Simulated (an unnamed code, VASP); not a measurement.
# SnGeP6 in VASP and in the unnamed code

```
Sn Ge P
1.0
     3.64402    2.10388    3.48997
    -3.64402    2.10388    3.48997
     0.00000   -4.20776    3.48997
Sn Ge P
1 1 6
Cartesian
  0.0000 0.0000 7.8914
  0.0000 0.0000 2.4798
  0.0000 -2.0007 4.6608
  -1.6712 -0.9649 5.7268
  -1.7326 1.0003 4.6608
  1.7326 1.0003 4.6608
  0.0000 1.9297 5.7268
  1.6712 -0.9649 5.7268
```

Alike in both runs: functional PBE; k mesh 6 × 6 × 6; occupations gaussian, width 0.1 eV; no spin polarisation.

The unnamed code relaxed the structure, and its values are those at the end. VASP's run is a single point on that final structure, the one shown.

```csv
,VASP,unnamed code
version,VASP 6.6.1,unnamed code
potentials or method,"VASP PAW PBE potentials, release 64 (Sn_d, Ge_d, P)","scalar-relativistic, plane waves, PAW"
plane-wave cutoff (eV),520,420
valence electrons in the cell,58,58
```

```csv
,VASP,unnamed code,unnamed code less VASP
gap on the k mesh at the Fermi level (eV),none,none,-
pressure (GPa),-0.2,0.0,+0.19
rms of the force components (eV/Å),0.024,0.000,-0.0233
```

A gap of «none» marks a metal or a gap that the smearing closes.

Cost of the runs:

|  | VASP | unnamed code |
| --- | --- | --- |
| wall time | not given | 36 s |
| run on | 1 core | 3 threads |
| processor | AMD EPYC 9R45 (Zen 5) | Intel Xeon Platinum 8259CL (Skylake/Cascade Lake) |
| launch command | `mpirun -np 1 vasp_std > vasp.out` | `dft run input.yaml --threads 3 --pin off --max-ram 7680MiB --backend cpu --events-out ev --progress --plain --runs-dir out` |

Each run was timed once on a host shared with other jobs, which can slow it. The unnamed code's time covers its whole relaxation, of 5 steps. The unnamed code was a development build.
